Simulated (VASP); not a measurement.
# K (Fm-3m) in VASP: further runs

K is run at these levels: LDA; tasks: relaxation of cell and atoms.

All numbers are computed with VASP 6.6.1; they aren't measurements. Logs are shortened: lines on timing, memory, paths and dates and some standing lists are left out, and cuts for length are marked.

**1. The cell of the first run**

Symmetry: Fm-3m, No. 225, cubic system. Conventional cell: a = 6.580 Å, b = 6.580 Å, c = 6.580 Å, α = 90.00°, β = 90.00°, γ = 90.00°.

This isn't the form of K at room conditions, which is bcc.

**2. Relaxation of cell and atoms, LDA**

INCAR reads:

```
PREC     = Accurate       # precision mode
ENCUT    = 500            # plane-wave cutoff, eV
EDIFF    = 1E-7           # SCF threshold, eV
ISMEAR   = -1             # smearing method
SIGMA    = 0.1            # smearing width, eV
LREAL    = False          # projectors in reciprocal space
LASPH    = True           # aspherical terms in the spheres
NELM     = 120            # most SCF steps
ALGO     = Normal         # electronic algorithm
ISIF     = 3              # what is computed and relaxed
LWAVE    = False          # write WAVECAR
LCHARG   = False          # write CHGCAR
IBRION   = 2              # ionic algorithm
NSW      = 80             # ionic steps
EDIFFG   = -0.03          # ionic threshold
GGA_COMPAT= False        
NELMIN   = 4
```

KPOINTS reads:

```
Automatic mesh
0
Gamma
  5 5 5
```

POSCAR reads:

```
K
1.0
    0.0000000000      3.2900000000      3.2900000000
    3.2900000000      0.0000000000      3.2900000000
    3.2900000000      3.2900000000      0.0000000000
K
1
Direct
    0.0000000000      0.0000000000      0.0000000000
```

Potentials or basis: VASP PAW LDA potentials, release 64 (K_sv).

On the command line:

```console
cat potpaw_LDA.64/K_sv/POTCAR > POTCAR
mpirun -np 1 vasp_std > vasp.out
```

OUTCAR:

```text
PREC = Accurate
   ENCUT = 500
   EDIFF = 1E-7
   ISMEAR = -1
   LREAL = False
   LASPH = True
   NELM = 120
   ISIF = 3
   IBRION = 2
   NSW = 80
   EDIFFG = -0.03
   NELMIN = 4

 ion  position               nearest neighbor table
   1  0.000  0.000  0.000-

  LATTYP: Found a face centered cubic cell.
 ALAT       =     6.5800000000

  Lattice vectors:

 A1 = (   0.0000000000,   3.2900000000,   3.2900000000)
 A2 = (   3.2900000000,   0.0000000000,   3.2900000000)
 A3 = (   3.2900000000,   3.2900000000,   0.0000000000)

Analysis of symmetry for initial positions (statically):
=====================================================================
 Subroutine PRICEL returns:
 Original cell was already a primitive cell.

 Routine SETGRP: Setting up the symmetry group for a
 face centered cubic supercell.

 Subroutine GETGRP returns: Found 48 space group operations
 (whereof 48 operations were pure point group operations)
 out of a pool of 48 trial point group operations.

The static configuration has the point symmetry O_h .

Analysis of symmetry for dynamics (positions and initial velocities):
=====================================================================
 Subroutine PRICEL returns:
 Original cell was already a primitive cell.

 Routine SETGRP: Setting up the symmetry group for a
 face centered cubic supercell.

 Subroutine GETGRP returns: Found 48 space group operations
 (whereof 48 operations were pure point group operations)
 out of a pool of 48 trial point group operations.

The dynamic configuration has the point symmetry O_h .

 Subroutine INISYM returns: Found 48 space group operations
 (whereof 48 operations are pure point group operations),
 and found     1 'primitive' translations

----------------------------------------------------------------------------------------

                                     Primitive cell

  volume of cell :      71.2226

  direct lattice vectors                    reciprocal lattice vectors
     0.000000000  3.290000000  3.290000000    -0.151975684  0.151975684  0.151975684
     3.290000000  0.000000000  3.290000000     0.151975684 -0.151975684  0.151975684
     3.290000000  3.290000000  0.000000000     0.151975684  0.151975684 -0.151975684

  length of vectors
     4.652762620  4.652762620  4.652762620     0.263229606  0.263229606  0.263229606

  position of ions in fractional coordinates (direct lattice)
     0.000000000  0.000000000  0.000000000

  ion indices of the primitive-cell ions
   primitive index   ion index
                 1           1

----------------------------------------------------------------------------------------

 KPOINTS: Automatic mesh

Automatic generation of k-mesh.
 Grid dimensions read from file:
 generate k-points for:    5    5    5

 Generating k-lattice:

  Cartesian coordinates                     Fractional coordinates (reciprocal lattice)
    -0.030395137  0.030395137  0.030395137     0.200000000  0.000000000  0.000000000
     0.030395137 -0.030395137  0.030395137     0.000000000  0.200000000  0.000000000
     0.030395137  0.030395137 -0.030395137     0.000000000  0.000000000  0.200000000

  Length of vectors
     0.052645921  0.052645921  0.052645921

  Shift w.r.t. Gamma in fractional coordinates (k-lattice)
     0.000000000  0.000000000  0.000000000

 Subroutine IBZKPT returns following result:
 ===========================================

 Found     10 irreducible k-points:

 Following reciprocal coordinates:
            Coordinates               Weight
  0.000000  0.000000  0.000000      1.000000
  0.200000  0.000000  0.000000      8.000000
  0.400000  0.000000  0.000000      8.000000
  0.200000  0.200000  0.000000      6.000000
  0.400000  0.200000  0.000000     24.000000
 -0.400000  0.200000  0.000000     24.000000
 -0.200000  0.200000  0.000000     12.000000
  0.400000  0.400000  0.000000      6.000000
 -0.400000  0.400000  0.000000     12.000000
 -0.400000  0.400000  0.200000     24.000000
   k-points           NKPTS =     10   k-points in BZ     NKDIM =     10   number of bands    NBANDS=      8
   number of dos      NEDOS =    301   number of ions     NIONS =      1
   total plane-waves  NPLWV =  46656
   dimension x,y,z NGX =    36 NGY =   36 NGZ =   36
   dimension x,y,z NGXF=    72 NGYF=   72 NGZF=   72
   ions per type =               1
   NGX,Y,Z   is equivalent  to a cutoff of  12.86, 12.86, 12.86 a.u.
   NGXF,Y,Z  is equivalent  to a cutoff of  25.73, 25.73, 25.73 a.u.
 SYSTEM =  unknown system
   PREC   = accura    normal or accurate (medium, high low for compatibility)
   ISTART =      0    job   : 0-new  1-cont  2-samecut
   ICHARG =      2    charge: 1-file 2-atom 10-const
   ISPIN  =      1    spin polarized calculation?
   LNONCOLLINEAR =      F non collinear calculations
   LSORBIT =      F    spin-orbit coupling
   LASPH  =      T    aspherical Exc in radial PAW
   ENCUT  =  500.0 eV  36.75 Ry    6.06 a.u.   8.48  8.48  8.48*2*pi/ulx,y,z
   NELM   =    120;   NELMIN=  4; NELMDL= -5     # of ELM steps
   EDIFF  = 0.1E-06   stopping-criterion for ELM
   LREAL  =      F    real-space projection
   EDIFFG = -.3E-01   stopping-criterion for IOM
   NSW    =     80    number of steps for IOM
   IBRION =      2    ionic relax: 0-MD 1-quasi-New 2-CG
   NFREE  =      1    steps in history (QN), initial steepest desc. (CG)
   ISIF   =      3    stress and relaxation
   ISYM   =      2    0-nonsym 1-usesym 2-fastsym
   POTIM  = 0.5000    time-step for ionic-motion
   TEBEG  =    0.0;   TEEND  =   0.0 temperature during run
   PSTRESS=    0.0 pullay stress
   NELECT =       9.0000    total number of electrons
   NUPDOWN=      -1.0000    fix difference up-down
   EMIN   =  10.00;   EMAX   =-10.00  energy-range for DOS
   EFERMI =   0.00;   METHOD = LEGACY
   ISMEAR =    -1;   SIGMA  =   0.10  broadening in eV -4-tet -1-fermi 0-gaus
   EFERMI_NEDOS =   21; number of points for ismear=-14 and -15
   IALGO  =     38    algorithm
   IMIX   =      4    mixing-type and parameters
     AMIX     =   0.40;   BMIX     =  1.00
     AMIX_MAG =   1.60;   BMIX_MAG =  1.00
  volume/ion in A,a.u.               =      71.22       480.63
  Fermi-wavevector in a.u.,A,eV,Ry     =   0.821517  1.552442  9.182433  0.674890
  Thomas-Fermi vector in A             =   1.932690
   LORBIT       =      0    0 simple, 1 ext, 2 COOP (PROOUT), +10 PAW based schemes
   GGA     = CA    functional components
   LHFCALC =     F    Hartree Fock is set to
   AEXX    =    0.0000 exact exchange contribution
   IVDW    =     0    specifies the selected vdW correction
   LEPSILON=     F    determine dielectric tensor
   LRPA    =     F    only Hartree local field effects (RPA)
 conjugate gradient relaxation of ions
 non-spin polarized calculation
  energy-cutoff  :      500.00
  volume of cell :       71.22
 maximum number of plane-waves:      1832
 NGX is ok and might be reduce to    36

--------------------------------------- Ionic step        1  -------------------------------------------

 number of electron       9.0000000 magnetization

 Free energy of the ion-electron system (eV)
  ---------------------------------------------------
  ext. energy  EPLUGINS =         0.00000000
  ---------------------------------------------------
  free energy    TOTEN  =        -1.19234686 eV

  energy without entropy =       -1.17955620  energy(sigma->0) =       -1.18595153

------------------------ aborting loop because EDIFF is reached ----------------------------------------

  FORCE on cell =-STRESS in cart. coord.  units (eV):
  Direction    XX          YY          ZZ          XY          YZ          ZX
  --------------------------------------------------------------------------------------
  -------------------------------------------------------------------------------------
  Total       -0.1903381     -0.1903381     -0.1903381      0.0000000      0.0000000      0.0000000
  in kB       -4.2817232     -4.2817232     -4.2817232      0.0000000      0.0000000      0.0000000
  external PRESSURE =      -4.2817232 kB  Pullay stress =       0.0000000 kB

 VOLUME and BASIS-vectors are now :
 -----------------------------------------------------------------------------
  energy-cutoff  :      500.00
  volume of cell :       71.22
      direct lattice vectors                 reciprocal lattice vectors
     0.000000000  3.290000000  3.290000000    -0.151975684  0.151975684  0.151975684
     3.290000000  0.000000000  3.290000000     0.151975684 -0.151975684  0.151975684
     3.290000000  3.290000000  0.000000000     0.151975684  0.151975684 -0.151975684

 POSITION                                       TOTAL-FORCE (eV/Angst)
 -----------------------------------------------------------------------------------
      0.00000      0.00000      0.00000         0.000000      0.000000      0.000000
 -----------------------------------------------------------------------------------
    total drift:                               -0.000000     -0.000000     -0.000000

  FREE ENERGIE OF THE ION-ELECTRON SYSTEM (eV)
  ---------------------------------------------------
  free  energy   TOTEN  =        -1.1923468579 eV

  energy  without entropy=       -1.1795561993  energy(sigma->0) =       -1.18595153

--------------------------------------- Ionic step        2  -------------------------------------------

 number of electron       9.0000001 magnetization

 E-fermi :  -0.0908     XC(G=0):  -6.0248

 val. band max:       -0.6206241695   @ k =   0.4000   0.0000   0.0000
 cond. band min:      -0.0890328760   @ k =   0.4000   0.4000   0.0000
 fundamental gap:      0.5315912935
 Fermi energy:        -0.0907938965

 k-point     1 :       0.0000    0.0000    0.0000
  band No.  band energies     occupation
      1     -31.9586      2.00000
      2     -15.6347      2.00000
      3     -15.6347      2.00000
      4     -15.6347      2.00000
      5      -2.4313      2.00000
      6       3.9656      0.00000
      7       3.9656      0.00000
      8       3.9656      0.00000

 k-point     2 :       0.2000    0.0000    0.0000
  band No.  band energies     occupation
      1     -31.9568      2.00000
      2     -15.6647      2.00000
      3     -15.6388      2.00000
      4     -15.6388      2.00000
      5      -1.9438      2.00000
      6       2.9709      0.00000
      7       4.0693      0.00000
      8       4.0693      0.00000
[... 108 lines left out ...]
 POSITION                                       TOTAL-FORCE (eV/Angst)
 -----------------------------------------------------------------------------------
      0.00000      0.00000      0.00000         0.000000      0.000000      0.000000
 -----------------------------------------------------------------------------------
    total drift:                               -0.000000     -0.000000     -0.000000

  FREE ENERGIE OF THE ION-ELECTRON SYSTEM (eV)
  ---------------------------------------------------
  free  energy   TOTEN  =        -1.1970378843 eV

  energy  without entropy=       -1.1845272602  energy(sigma->0) =       -1.19078257

--------------------------------------- Ionic step        3  -------------------------------------------

 number of electron       8.9999999 magnetization

 Free energy of the ion-electron system (eV)
  ---------------------------------------------------
  ext. energy  EPLUGINS =         0.00000000
  ---------------------------------------------------
  free energy    TOTEN  =        -1.20371253 eV

  energy without entropy =       -1.19198821  energy(sigma->0) =       -1.19785037

 E-fermi :   0.0968     XC(G=0):  -6.2413

 val. band max:        0.0930642525   @ k =   0.4000   0.4000   0.0000
 cond. band min:       0.5068486895   @ k =  -0.4000   0.2000   0.0000
 fundamental gap:      0.4137844370
 Fermi energy:         0.0968064123

 k-point     1 :       0.0000    0.0000    0.0000
  band No.  band energies     occupation
      1     -31.7285      2.00000
      2     -15.3962      2.00000
      3     -15.3962      2.00000
      4     -15.3962      2.00000
      5      -2.3633      2.00000
      6       4.2211      0.00000
      7       4.2211      0.00000
      8       4.2211      0.00000

 k-point     2 :       0.2000    0.0000    0.0000
  band No.  band energies     occupation
      1     -31.7258      2.00000
      2     -15.4361      2.00000
      3     -15.4015      2.00000
      4     -15.4015      2.00000
      5      -1.8430      2.00000
      6       3.2094      0.00000
      7       4.3356      0.00000
      8       4.3356      0.00000
[... 108 lines left out ...]
 POSITION                                       TOTAL-FORCE (eV/Angst)
 -----------------------------------------------------------------------------------
      0.00000      0.00000      0.00000         0.000000     -0.000000      0.000000
 -----------------------------------------------------------------------------------
    total drift:                               -0.000000     -0.000000     -0.000000

  FREE ENERGIE OF THE ION-ELECTRON SYSTEM (eV)
  ---------------------------------------------------
  free  energy   TOTEN  =        -1.2037125293 eV

  energy  without entropy=       -1.1919882145  energy(sigma->0) =       -1.19785037

 reached required accuracy - stopping structural energy minimisation
```

It took 19 s on 1 thread of AMD EPYC 7R13 (Zen 3), shared host; peak memory 0.13 GiB.

What came out:

* Free energy: -1.2037 eV
* Relaxed volume: 63.94 Å³/atom
* Relaxed cell: a = 4.488 Å, b = 4.488 Å, c = 4.488 Å, α = 60.00°, β = 60.00°, γ = 60.00°
* Space group after relaxing (to 0.1 Å): Fm-3m (No. 225)
* Energy gained by relaxing: 11.4 meV/atom
* Ionic steps: 3
* Pressure after relaxing: 0.0 GPa
* Band gap on the k mesh: zero (an odd number of electrons rules out a gap without spin polarisation)

Step by step:
```tsv
step	energy change (eV)	largest force (eV/Å)	pressure (GPa)	volume (Å³)
1	0.0000	0.0000	-0.43	71.22
2	-0.0047	0.0000	-0.35	69.28
3	-0.0114	0.0000	-0.04	63.94
```

Final structure:
```
K
1.0
     0.00000    3.17381    3.17381
     3.17381    0.00000    3.17381
     3.17381    3.17381    0.00000
K
1
Direct
  0.00000 0.00000 0.00000
```

**3. Relaxation of cell and atoms, LDA, target pressure 20 GPa, at which the enthalpy is minimised**

INCAR reads:

```
  PREC = Accurate
  ENCUT = 500
  EDIFF = 1E-7
  ISMEAR = -1
  SIGMA = 0.1
  LREAL = False
  LASPH = True
  NELM = 120
  ALGO = Normal
  ISIF = 3
  LWAVE = False
  LCHARG = False
  GGA = CA
  IBRION = 2
  NSW = 80
  EDIFFG = -0.03
  PSTRESS = 200.0
  GGA_COMPAT = False
  NELMIN = 4
```

KPOINTS reads:

```
regular mesh
0
Gamma
  5 5 5
```

POSCAR is that of step 2.

Potentials or basis: VASP PAW LDA potentials, release 64 (K_sv).

On the command line:

```console
cat potpaw_LDA.64/K_sv/POTCAR > POTCAR
mpirun -np 1 vasp_std > vasp.out
```

Wall time 79 s (1 thread of AMD EPYC 7R13 (Zen 3), shared host); peak memory 0.16 GiB.

The run converged. Its results:

```yaml
Free_energy: 0.0164 eV
Relaxed_volume: 25.74 Å³/atom
Relaxed_cell: a = 3.314 Å, b = 3.314 Å, c = 3.314 Å, α = 60.00°, β = 60.00°, γ = 60.00°
Space_group_after_relaxing_to_0.1_Å: Fm-3m (No. 225)
Energy_change_on_relaxing_the_run_minimises_the_enthalpy: +1208.7 meV/atom
Ionic_steps: 19
Pressure_after_relaxing: 19.9 GPa
Band_gap_on_the_k_mesh: zero (an odd number of electrons rules out a gap without spin polarisation)
```

The path:
```tsv
step	energy change (eV)	largest force (eV/Å)	pressure (GPa)	volume (Å³)
1	0.0000	0.0000	-0.43	71.22
2	4.0623	0.0000	70.48	12.64
3	1.3978	0.0000	21.99	24.30
4	1.2618	0.0000	20.52	25.32
5	1.1830	0.0000	19.53	25.95
6	1.1832	0.0000	19.52	25.95
7	1.1841	0.0000	19.55	25.94
8	1.1841	0.0000	19.56	25.94
9	1.1841	0.0000	19.56	25.94
10	1.1841	0.0000	19.58	25.94
11	1.1842	0.0000	19.55	25.94
12	1.1842	0.0000	19.54	25.94
13	1.1844	0.0000	19.54	25.94
14	1.1848	0.0000	19.54	25.94
15	1.1856	0.0000	19.55	25.93
16	1.1871	0.0000	19.58	25.92
17	1.1902	0.0000	19.62	25.89
18	1.1964	0.0000	19.70	25.84
19	1.2087	0.0000	19.86	25.74
```

Final structure:
```yaml
crystal:
  lattice:
    - [0.00000, 2.34352, 2.34352]
    - [2.34352, 0.00000, 2.34352]
    - [2.34352, 2.34352, 0.00000]
  atoms:
    - { symbol: K, position: [0.00000, 0.00000, 0.00000] }
```

Levels at points of the mesh, in eV from the Fermi level:
```
           k point  band 3  band 4  band 5  band 6  band 7  band 8
(0.00, 0.00, 0.00)  -15.07  -15.07   -3.30    4.56    4.56    4.56
```

Caveat: the cell is relaxed towards a set pressure, so the run minimises the enthalpy, not the energy; the volume moved by over 15 % at a fixed basis, so the end points are rough.

The gap in the log of VASP goes by the Fermi energy; the results here count the filled bands.